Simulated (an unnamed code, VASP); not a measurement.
**One calculation of NaCl, two programs**

```
CELL_PARAMETERS angstrom
2.94580 0.00000 0.00000
0.00000 2.94580 0.00000
0.00000 0.00000 2.86000
ATOMIC_POSITIONS crystal
Na 0.00000 0.00000 0.00000
Cl 0.50000 0.50000 0.50000
```

Change from the starting cell: equal xx and yy strain of +3 %.

Alike in both runs: task single point; functional PBE; k mesh 8 × 8 × 8; occupations fermi-dirac, width 0.02 eV; no spin polarisation.

|  | VASP | unnamed code |
| --- | --- | --- |
| version | VASP 6.6.1 | unnamed code |
| potentials or method | VASP PAW PBE potentials, release 64 (Na_pv, Cl), cutoff 500 eV | all-electron LAPW, scalar-relativistic |

```tsv
	VASP	unnamed code	unnamed code less VASP
gap on the k mesh at the Fermi level (eV)	4.36	4.32	-0.041
pressure (GPa)	51.4	51.3	-0.08
traceless stress, the component that is largest in VASP (GPa)	4.66	4.67	+0.017
```

Both programs put the cell under a high pressure, so it lies far from rest at this level. The unnamed code ran all-electron here, and VASP with PAW potentials.

Time and hardware:

- unnamed code: 3.3 s of wall time on 1 thread of an AMD EPYC 9B45 (Zen 5), started by `dft run input.yaml --threads 1 --pin off --max-ram 3072MiB --backend cpu --events-out ev --progress --plain --runs-dir out`.

Each time is that of a single run on a shared host, so it is rough. A time includes anything else that the run computed. The unnamed code was a development build. These times show the scale of the cost.
